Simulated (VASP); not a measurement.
Here is a VASP 6.6.1 calculation.

INCAR

```
PREC     = Accurate       # precision mode
ENCUT    = 520            # plane-wave cutoff, eV
EDIFF    = 1E-6           # SCF threshold, eV
ISMEAR   = -1             # smearing method
SIGMA    = 0.01           # smearing width, eV
LREAL    = F              # projectors in reciprocal space
LASPH    = T              # aspherical terms in the spheres
NELM     = 120            # most SCF steps
ALGO     = Normal         # electronic algorithm
ISIF     = 2              # what is computed and relaxed
LWAVE    = F              # write WAVECAR
LCHARG   = F              # write CHGCAR
GGA      = PE             # functional
NBANDS   = 106            # bands
NELECT   = 178.0        
GGA_COMPAT= F
```

File KPOINTS:

```
Automatic mesh
0
Gamma
  1 1 1
```

POSCAR

```
Hf8HO16
1.0
   -0.8929106200      5.2124939800      5.2775973300
    4.2687115500      0.0000000000      5.2725637200
    5.1616221700      5.2124939800     -0.0050336100
Hf O H
8 16 1
Direct
    0.4503974200      0.2632816029      0.0053963956
    0.9588619265      0.7643840264      0.5071978529
    0.0087997657      0.7680786619      0.9515204454
    0.5159700345      0.2686918816      0.4460388048
    0.0561561429      0.2254597640      0.4962502009
    0.5683854039      0.7242393424      0.9829658873
    0.4956327339      0.7155231304      0.5537362114
    1.0093993604      0.1822967738      0.0761292002
    0.1305445772      0.8377226271      0.6275733058
    0.6293160498      0.3363011489      0.1161365180
    0.1177627238      0.3988485743      0.1397100100
    0.6151669431      0.9085102983      0.6303303934
    0.3693477748      0.6513560217      0.8948474127
    0.8405796345      0.1837215255      0.4048001702
    0.3905722838      0.0763097862      0.3692751545
    0.8971920126      0.5725678426      0.8753580465
    0.3270475769      0.0428832260     -0.0093229343
    0.8041757248      0.5193579278      0.5554469164
    0.0479651092      0.1166001693      0.8090207671
    0.5461392620      0.6360591107      0.2938102353
    0.2021886132      0.4672056850      0.4501107504
    0.7056683198      0.9731812116      0.9400437761
    0.4512482747      0.3864505080      0.6925406095
    0.9252040341      0.8752921894      0.2063071330
    0.1532072099      0.9167836902      0.2993539062
```

Potentials or basis: VASP PAW PBE potentials, release 64 (Hf_pv, O, H).

Launch:

```bash
$ cat potpaw_PBE.64/Hf_pv/POTCAR potpaw_PBE.64/O/POTCAR potpaw_PBE.64/H/POTCAR > POTCAR
$ mpirun -np 1 vasp_gam > vasp.out
```

Question: What does it give for the largest force?

Answer: 0.103 eV/Å.

Forces on the atoms (eV/Å):
```
Hf  -0.060 -0.046 -0.027
Hf  -0.055 -0.032 -0.042
Hf   0.035 -0.066  0.034
Hf   0.005  0.001  0.033
Hf   0.037  0.041  0.015
Hf   0.029  0.006  0.069
Hf  -0.036  0.039 -0.048
Hf  -0.075  0.047 -0.022
O    0.055 -0.030 -0.034
O    0.075 -0.022 -0.042
O   -0.065 -0.003  0.020
O   -0.041 -0.015  0.027
O   -0.069  0.019  0.021
O   -0.034 -0.006  0.006
O    0.069  0.021 -0.032
O    0.099 -0.025 -0.004
O    0.032  0.045 -0.013
O   -0.024 -0.023  0.020
O   -0.001 -0.017 -0.023
O    0.006 -0.021 -0.008
O    0.006  0.025 -0.021
O    0.023  0.025 -0.040
O   -0.012  0.018  0.051
O   -0.022  0.048  0.076
H    0.022 -0.027 -0.016
```

Caveat: the k points lie up to 1.11 Å⁻¹ apart, too coarse for converged energies, forces and pressures; the cell carries a net charge on a neutralising background, which shifts energy and pressure.

Time and hardware: the PBE single point behind this (25 atoms in its input) needed 2.2 min on one MPI rank of AMD EPYC 7R13. The host was shared with other jobs, which can slow a run.
